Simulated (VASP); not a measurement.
# Ru in VASP: further runs

Aim: see how the results for Ru move with the level of theory and the settings. Levels: LDA, r2SCAN. Tasks: single point.

All numbers are computed with VASP 6.6.1; they aren't measurements. Logs are shortened: lines on timing, memory, paths and dates and some standing lists are left out, and cuts for length are marked.

### 1 The cell of the first run

The cell holds a slab with vacuum, 7 atoms: a = 2.702 Å, b = 2.702 Å, c = 27.798 Å, α = 90.00°, β = 90.00°, γ = 120.00°.

### 2 Single point, LDA

INCAR reads:

```
SYSTEM = Ru
PREC     = Accurate       ! precision mode
ENCUT    = 520            ! plane-wave cutoff, eV
EDIFF    = 1E-6           ! SCF threshold, eV
ISMEAR   = 0              ! smearing method
SIGMA    = 0.1            ! smearing width, eV
LREAL    = .FALSE.        ! projectors in reciprocal space
LASPH    = .TRUE.         ! aspherical terms in the spheres
NELM     = 60             ! most SCF steps
ALGO     = Normal         ! electronic algorithm
ISIF     = 2              ! what is computed and relaxed
LWAVE    = .FALSE.        ! write WAVECAR
LCHARG   = .FALSE.        ! write CHGCAR
LDIPOL   = .TRUE.       
IDIPOL   = 3            
DIPOL    = 0.5 0.5 0.500
NBANDS   = 58             ! bands
```

KPOINTS reads:

```
regular mesh
0
G
  15 15 1
  0 0 0
```

POSCAR reads:

```
Ru
1.0
    2.7023482493      0.0000000000      0.0000000000
   -1.3511741246      2.3403022337      0.0000000000
    0.0000000000      0.0000000000     27.7978965643
Ru
7
Direct
    0.6666666667      0.3333333333      0.2698045869
    0.3333333333      0.6666666667      0.3465363913
    0.6666666667      0.3333333333      0.4232681956
    0.3333333333      0.6666666667      0.5000000000
    0.6666666667      0.3333333333      0.5767318044
    0.3333333333      0.6666666667      0.6534636087
    0.6666666667      0.3333333333      0.7301954131
```

Potentials or basis: VASP PAW LDA potentials, release 64 (Ru_pv).

Run with:

```
cat potpaw_LDA.64/Ru_pv/POTCAR > POTCAR
mpirun -np 1 vasp_std > vasp.out
```

OUTCAR:

```text
SYSTEM = Ru
   PREC = Accurate
   ENCUT = 520
   EDIFF = 1E-6
   ISMEAR = 0
   LREAL = .FALSE.
   LASPH = .TRUE.
   NELM = 60
   ISIF = 2

 ion  position               nearest neighbor table
   1  0.667  0.333  0.270-   2 2.64   2 2.64   2 2.64
   2  0.333  0.667  0.347-   3 2.64   3 2.64   3 2.64   1 2.64   1 2.64   1 2.64
   3  0.667  0.333  0.423-   2 2.64   2 2.64   2 2.64   4 2.64   4 2.64   4 2.64
   4  0.333  0.667  0.500-   3 2.64   5 2.64   3 2.64   5 2.64   3 2.64   5 2.64
   5  0.667  0.333  0.577-   6 2.64   6 2.64   6 2.64   4 2.64   4 2.64   4 2.64
   6  0.333  0.667  0.653-   5 2.64   5 2.64   5 2.64   7 2.64   7 2.64   7 2.64
   7  0.667  0.333  0.730-   6 2.64   6 2.64   6 2.64

  LATTYP: Found a hexagonal cell.
 ALAT       =     2.7023482493
 C/A-ratio  =    10.2865707895

  Lattice vectors:

 A1 = (   2.7023482493,   0.0000000000,   0.0000000000)
 A2 = (  -1.3511741246,   2.3403022337,   0.0000000000)
 A3 = (   0.0000000000,   0.0000000000,  27.7978965643)

Analysis of symmetry for initial positions (statically):
=====================================================================
 Subroutine PRICEL returns:
 Original cell was already a primitive cell.

 Routine SETGRP: Setting up the symmetry group for a
 hexagonal supercell.

 Subroutine GETGRP returns: Found 12 space group operations
 (whereof 12 operations were pure point group operations)
 out of a pool of 24 trial point group operations.

The static configuration has the point symmetry D_3h.

Analysis of symmetry for dynamics (positions and initial velocities):
=====================================================================
 Subroutine PRICEL returns:
 Original cell was already a primitive cell.

 Routine SETGRP: Setting up the symmetry group for a
 hexagonal supercell.

 Subroutine GETGRP returns: Found 12 space group operations
 (whereof 12 operations were pure point group operations)
 out of a pool of 24 trial point group operations.

The dynamic configuration has the point symmetry D_3h.

 Subroutine INISYM returns: Found 12 space group operations
 (whereof 12 operations are pure point group operations),
 and found     1 'primitive' translations

----------------------------------------------------------------------------------------

                                     Primitive cell

  volume of cell :     175.8026

  direct lattice vectors                    reciprocal lattice vectors
     2.702348249  0.000000000  0.000000000     0.370048531  0.213647619  0.000000000
    -1.351174125  2.340302234  0.000000000     0.000000000  0.427295238  0.000000000
[... 110 lines left out ...]
   ISMEAR =     0;   SIGMA  =   0.10  broadening in eV -4-tet -1-fermi 0-gaus
   EFERMI_NEDOS =   21; number of points for ismear=-14 and -15
   IALGO  =     38    algorithm
   IMIX   =      4    mixing-type and parameters
     AMIX     =   0.40;   BMIX     =  1.00
     AMIX_MAG =   1.60;   BMIX_MAG =  1.00
  volume/ion in A,a.u.               =      25.11       169.48
  Fermi-wavevector in a.u.,A,eV,Ry     =   1.347334  2.546091 24.698761  1.815308
  Thomas-Fermi vector in A             =   2.475093
   LORBIT       =      0    0 simple, 1 ext, 2 COOP (PROOUT), +10 PAW based schemes
   GGA     = CA    functional components
   LHFCALC =     F    Hartree Fock is set to
   AEXX    =    0.0000 exact exchange contribution
   IVDW    =     0    specifies the selected vdW correction
   LEPSILON=     F    determine dielectric tensor
   LRPA    =     F    only Hartree local field effects (RPA)
 non-spin polarized calculation
 Gauss-broadening in eV      SIGMA  =   0.10
  energy-cutoff  :      520.00
  volume of cell :      175.80
 maximum number of plane-waves:      4797
 NGX is ok and might be reduce to    20

 dipolmoment           0.000000      0.000000      0.000000 electrons x Angstroem

 number of electron      98.0000023 magnetization

 dipolmoment           0.000000      0.000000     -0.000000 electrons x Angstroem

 Free energy of the ion-electron system (eV)
  ---------------------------------------------------
  ext. energy  EPLUGINS =         0.00000000
  ---------------------------------------------------
  free energy    TOTEN  =       -72.15480890 eV

  energy without entropy =      -72.11365956  energy(sigma->0) =      -72.13423423

 E-fermi :   4.4084     XC(G=0):  -8.5287

 val. band max:        4.3940865307   @ k =   0.0667   0.0667   0.0000
 cond. band min:       4.4091227712   @ k =   0.0667  -0.0000   0.0000
 fundamental gap:      0.0150362404
 Fermi energy:         4.4084224843

 k-point     1 :       0.0000    0.0000    0.0000
  band No.  band energies     occupation
      1     -39.0486      2.00000
      2     -38.9243      2.00000
      3     -38.6632      2.00000
      4     -38.3659      2.00000
      5     -38.1609      2.00000
      6     -38.1609      2.00000
[... 1453 lines left out ...]
     57       9.8535      0.00000
     58      10.0815      0.00000

 [... further k-points ...]

------------------------ aborting loop because EDIFF is reached ----------------------------------------

 vacuum level on the upper side and lower side of the slab       (xc-potential included)        -0.186        -0.186

  FORCE on cell =-STRESS in cart. coord.  units (eV):
  Direction    XX          YY          ZZ          XY          YZ          ZX
  --------------------------------------------------------------------------------------
  -------------------------------------------------------------------------------------
  Total       -9.6241307     -9.6241307     -8.2442642     -0.0000000     -0.0000000      0.0000000
  in kB      -87.7095533    -87.7095533    -75.1341345     -0.0000000     -0.0000000      0.0000000
  external PRESSURE =     -83.5177470 kB  Pullay stress =       0.0000000 kB

 VOLUME and BASIS-vectors are now :
 -----------------------------------------------------------------------------
  energy-cutoff  :      520.00
  volume of cell :      175.80
      direct lattice vectors                 reciprocal lattice vectors
     2.702348249  0.000000000  0.000000000     0.370048531  0.213647619  0.000000000
    -1.351174125  2.340302234  0.000000000     0.000000000  0.427295238  0.000000000
     0.000000000  0.000000000 27.797896564     0.000000000  0.000000000  0.035973945

 POSITION                                       TOTAL-FORCE (eV/Angst)
 -----------------------------------------------------------------------------------
      1.35117      0.78010      7.50000         0.000000     -0.000000      1.181173
     -0.00000      1.56020      9.63298        -0.000000      0.000000     -0.702935
      1.35117      0.78010     11.76597        -0.000000      0.000000     -0.226001
     -0.00000      1.56020     13.89895         0.000000     -0.000000      0.000000
      1.35117      0.78010     16.03193         0.000000      0.000000      0.226001
     -0.00000      1.56020     18.16491        -0.000000     -0.000000      0.702935
      1.35117      0.78010     20.29790        -0.000000     -0.000000     -1.181173
 -----------------------------------------------------------------------------------
    total drift:                               -0.000000      0.000000     -0.000000

  FREE ENERGIE OF THE ION-ELECTRON SYSTEM (eV)
  ---------------------------------------------------
  free  energy   TOTEN  =       -72.1548088958 eV

  energy  without entropy=      -72.1136595585  energy(sigma->0) =      -72.13423423

 vacuum level on the upper side and lower side of the slab         9.698         9.698
```

stdout:

```text
POSCAR found type information on POSCAR Ru
 POSCAR found :  1 types and       7 ions
 scaLAPACK will be used
 LDA part: xc-table for (Slater(with rela. corr.)+CA(PZ))
 , standard interpolation
 POSCAR, INCAR and KPOINTS ok, starting setup
 FFT: planning ... GRIDC
 FFT: planning ... GRID_SOFT
 FFT: planning ... GRID
 WAVECAR not read
 entering main loop
```

Wall time 9.8 min (1 thread of Intel Xeon Platinum 8259CL at 2.50GHz (Skylake/Cascade Lake), shared host); peak memory 0.34 GiB.

Results:

```
Free energy            : -72.1548 eV
Largest force          : 1.181 eV/Å
Band gap on the k mesh : zero (bands 49 and 50 overlap by 2.55 eV)
```

Forces on the atoms (eV/Å):
```
Ru   0.000  0.000  1.181
Ru   0.000  0.000 -0.703
Ru   0.000  0.000 -0.226
Ru   0.000  0.000  0.000
Ru   0.000  0.000  0.226
Ru   0.000  0.000  0.703
Ru   0.000  0.000 -1.181
```

### 3 Single point, r2SCAN (atoms taken out)

POSCAR reads:

```
Ru
1.0
    2.7023482493      0.0000000000      0.0000000000
   -1.3511741246      2.3403022337      0.0000000000
    0.0000000000      0.0000000000     32.0638620857
Ru
9
Direct
    0.6666666667      0.3333333333      0.2339081917
    0.3333333333      0.6666666667      0.3004311438
    0.6666666667      0.3333333333      0.3669540959
    0.3333333333      0.6666666667      0.4334770479
    0.6666666667      0.3333333333      0.5000000000
    0.3333333333      0.6666666667      0.5665229521
    0.6666666667      0.3333333333      0.6330459041
    0.3333333333      0.6666666667      0.6995688562
    0.6666666667      0.3333333333      0.7660918083
```

INCAR.step1 reads:

```
SYSTEM = Ru
ALGO = Normal
DIPOL = 0.5 0.5 0.500
EDIFF = 1E-4
ENCUT = 520
GGA = PE
IDIPOL = 3
ISMEAR = 0
LASPH = .True.
LCHARG = .False.
LDIPOL = .True.
LREAL = .False.
LWAVE = .True.
NBANDS = 73
NELM = 100
PREC = Accurate
SIGMA = 0.1
```

INCAR.step2 reads:

```
SYSTEM = Ru
ALGO = Normal
DIPOL = 0.5 0.5 0.500
EDIFF = 1E-7
ENCUT = 520
IDIPOL = 3
ISIF = 2
ISMEAR = 0
ISTART = 1
LASPH = .True.
LCHARG = .True.
LDIPOL = .True.
LELF = .True.
LMIXTAU = .True.
LREAL = .False.
LVACPOTAV = .True.
LVHAR = .True.
LWAVE = .False.
METAGGA = R2SCAN
NBANDS = 73
NELM = 100
PREC = Accurate
SIGMA = 0.1
```

KPOINTS reads:

```
k-points
0
Gamma
  15 15 1
  0 0 0
```

Potentials or basis: VASP PAW PBE potentials, release 64 (Ru_pv).

Run with:

```
cat potpaw_PBE.64/Ru_pv/POTCAR > POTCAR
cp INCAR.step1 INCAR
mpirun -np 1 vasp_std > vasp.out
cp INCAR.step2 INCAR
mpirun -np 1 vasp_std > vasp.out
```

It took 1.5 h on 1 thread of Oxide Virtual Turin-like, shared host; peak memory 0.47 GiB.

It converged, with:

| Item | Value |
| --- | --- |
| Free energy | -226.5589 eV |
| Largest force | 0.759 eV/Å |
| Band gap on the k mesh | zero (bands 63 and 64 overlap by 2.59 eV) |

Forces on the atoms (eV/Å):
```
Ru   0.000  0.000  0.759
Ru   0.000  0.000 -0.742
Ru   0.000  0.000 -0.214
Ru   0.000  0.000  0.138
Ru   0.000  0.000  0.000
Ru   0.000  0.000 -0.138
Ru   0.000  0.000  0.214
Ru   0.000  0.000  0.742
Ru   0.000  0.000 -0.759
```

Levels at points of the mesh, in eV from the Fermi level:
| k point | band 59 | band 60 | band 61 | band 62 | band 63 | band 64 | band 65 | band 66 |
| --- | --- | --- | --- | --- | --- | --- | --- | --- |
| (0.00, 0.00, 0.00) | -1.99 | -1.95 | -1.30 | -1.30 | -0.98 | -0.89 | -0.89 | -0.38 |

Caveat: the cell differs from its parent crystal (atoms taken out); the PAW data sets were made with another functional, which shifts forces and pressure a little.
